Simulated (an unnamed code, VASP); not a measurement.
# Ga2SeS3 in VASP and in the unnamed code

```
Ga Se S
1.0
     3.71637    0.00000    0.00000
    -0.00017    6.25947    0.00000
    -0.25389   -0.10832   14.36579
Ga Se S
4 2 6
Direct
  0.97901 0.33344 0.11337
  0.47916 0.83429 0.11352
  0.99072 0.33636 0.28558
  0.49081 0.83723 0.28558
  0.02520 0.91201 0.63076
  0.52516 0.55962 0.63667
  0.03443 0.91719 0.77277
  0.53576 0.58504 0.77831
  0.47394 0.16840 0.03938
  0.97408 0.66852 0.03977
  0.49583 0.17398 0.36028
  0.99588 0.67391 0.36001
```

Change from the starting cell: the structure that the rattled cell fell into.

Alike in both runs: functional PBE; k mesh 8 × 6 × 2; occupations gaussian, width 0.02 eV; no spin polarisation.

The unnamed code relaxed the structure, and its values are those at the end. VASP's run is a single point on that final structure, the one shown.

|  | VASP | unnamed code |
| --- | --- | --- |
| version | VASP 6.6.1 | unnamed code |
| potentials or method | VASP PAW PBE potentials, release 64 (Ga_d, Se, S) | scalar-relativistic, plane waves, PAW |
| plane-wave cutoff (eV) | 520 | 420 |
| valence electrons in the cell | 100 | 120 |

|  | VASP | unnamed code | unnamed code less VASP |
| --- | --- | --- | --- |
| gap on the k mesh at the Fermi level (eV) | 0.81 | 0.78 | -0.027 |
| least direct gap on the mesh (eV) | 0.84 | 0.82 | -0.027 |
| pressure (GPa) | 0.0 | 0.0 | +0.04 |
| rms of the force components (eV/Å) | 0.010 | 0.002 | -0.0080 |

VASP's potentials hold 100 valence electrons a cell and the unnamed code's 120, so a difference there can come from the potentials and not from the codes.

Run times:

|  | VASP | unnamed code |
| --- | --- | --- |
| wall time | not given | 104 s |
| run on | 4 cores (one MPI rank each) | 4 threads |
| processor | Intel Xeon Platinum 8259CL (Skylake/Cascade Lake) | Intel Xeon Platinum 8259CL (Skylake/Cascade Lake) |
| launch command | `mpirun -np 4 vasp_std > vasp.out` | `dft run input.yaml --threads 4 --pin off --max-ram 10240MiB --backend cpu --events-out ev --progress --plain --runs-dir out` |

Each time is that of a single run on a shared host, so it is rough. The unnamed code's time covers its whole relaxation, of 2 steps. The unnamed code was a development build. These times show the scale of the cost.
